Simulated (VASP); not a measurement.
**BeTe6: single point with PBE**

The system is BeTe6.

```
CELL_PARAMETERS angstrom
3.76666 2.17468 4.51446
-3.76666 2.17468 4.51446
0.00000 -4.34936 4.51446
ATOMIC_POSITIONS crystal
Be 0.00000 0.00000 0.00000
Te 0.80873 0.39198 0.08346
Te 0.19127 0.60802 0.91654
Te 0.39198 0.08346 0.80873
Te 0.08346 0.80873 0.39198
Te 0.60802 0.91654 0.19127
Te 0.91654 0.19127 0.60802
```

The cell was generated, and may not be a known phase.

- Program: VASP 6.6.1
- Task: single point
- Functional: PBE
- Potentials or basis: VASP PAW PBE potentials, release 64 (Be, Te)
- Cutoff: 600 eV
- k mesh: 3 × 3 × 3
- Occupations: gaussian, width 0.1 eV
- Spin: no spin polarisation

| Property | Result |
| --- | --- |
| Pressure | 0.3 GPa |
| Largest force | 0.031 eV/Å |
| Band gap on the k mesh | 0.20 eV (least direct gap 0.40 eV) |

Forces in eV/Å, atoms in the order of the input:
```
Be   0.000  0.000  0.000
Te   0.026  0.017  0.004
Te  -0.026 -0.017 -0.004
Te   0.001 -0.031  0.004
Te  -0.028  0.015  0.004
Te  -0.001  0.031 -0.004
Te   0.028 -0.015 -0.004
```

Stress tensor (GPa, compression positive):
```
 0.47  0.00  0.00
 0.00  0.47  0.00
 0.00  0.00 -0.07
```

Levels at points of the mesh, in eV from the valence-band top:
| k point | band 17 | band 18 | band 19 | band 20 | band 21 | band 22 |
| --- | --- | --- | --- | --- | --- | --- |
| (0.00, 0.00, 0.00) | -0.93 | -0.19 | -0.19 | 1.73 | 1.73 | 2.10 |

Run time: 43 s on 1 thread of Intel Xeon 8481C, on a shared host, peak memory 0.35 GiB.

Caveat: spin-orbit coupling is left out, which moves the levels of the heavy elements. A k mesh can miss the band edges.
